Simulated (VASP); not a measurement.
Input of a VASP 6.6.1 run:

Contents of INCAR:

```
SYSTEM = TiC
PREC = Accurate ; ENCUT = 600
EDIFF = 1E-7 ; ISMEAR = -1
SIGMA = 0.15 ; LREAL = .False.
LASPH = .True. ; NELM = 120
ALGO = Normal ; ISIF = 3
LWAVE = .False. ; LCHARG = .False.
GGA = PE ; IVDW = 12
IBRION = 2 ; NSW = 80
EDIFFG = -0.05 ; GGA_COMPAT = .False.
NELMIN = 4
```

Contents of KPOINTS:

```
Automatic mesh
0
Gamma
  12 12 12
  0 0 0
```

The input POSCAR:

```
TiC
1.0
    0.0000000000      2.1593000000      2.1593000000
    2.1593000000      0.0000000000      2.1593000000
    2.1593000000      2.1593000000      0.0000000000
Ti C
1 1
Direct
    0.0000000000      0.0000000000      0.0000000000
    0.5000000000      0.5000000000      0.5000000000
```

Potentials or basis: VASP PAW PBE potentials, release 64 (Ti_sv, C).

Run with:

```sh
$ cat potpaw_PBE.64/Ti_sv/POTCAR potpaw_PBE.64/C/POTCAR > POTCAR
$ mpirun -np 1 vasp_std > vasp.out
```

(1) Predict the relaxed volume.

(2) Predict the relaxed cell.

## Answers

(1) 9.88 Å³/atom.

(2) a = 3.035 Å, b = 3.035 Å, c = 3.035 Å, α = 60.00°, β = 60.00°, γ = 60.00°.

Run time: the PBE+D3(BJ) cell relaxation behind this (2 atoms in its input) took 58 s on one MPI rank of Intel Xeon 8481C. The host was shared with other jobs.
